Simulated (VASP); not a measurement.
A run of VASP 6.6.1 is set up as follows.

File INCAR:

```
SYSTEM = Zr
  ALGO = Normal
  EDIFF = 1E-6
  ENCUT = 500
  GGA = CA
  GGA_COMPAT = .False.
  ISIF = 2
  ISMEAR = -1
  LASPH = .True.
  LCHARG = .False.
  LREAL = .False.
  LWAVE = .False.
  NBANDS = 19
  NELM = 120
  PREC = Accurate
  SIGMA = 0.08
```

The input KPOINTS:

```
k-points
0
Gamma
  12 12 12
  0 0 0
```

Contents of POSCAR:

```
Zr
1.0
    0.0000000000      3.0250804479      3.0250804479
    3.0250804479      0.0000000000      3.0250804479
    3.0250804479      3.0250804479      0.0000000000
Zr
2
Direct
   -0.1250000000     -0.1250000000     -0.1250000000
    0.1250000000      0.1250000000      0.1250000000
```

Potentials or basis: VASP PAW LDA potentials, release 64 (Zr_sv).

Run with:

```bash
$ cat potpaw_LDA.64/Zr_sv/POTCAR > POTCAR
$ mpirun -np 1 vasp_std > vasp.out
```

Task: Estimate the band gap on the k mesh.

Result: Zero (bands 12 and 13 overlap by 0.34 eV).

Task: Estimate the pressure.

Result: 0.1 GPa.

Cost: the LDA single point behind this (2 atoms in its input) needed 55 s (wall time) on one MPI rank of Intel Xeon 8481C. The host was shared with other jobs.
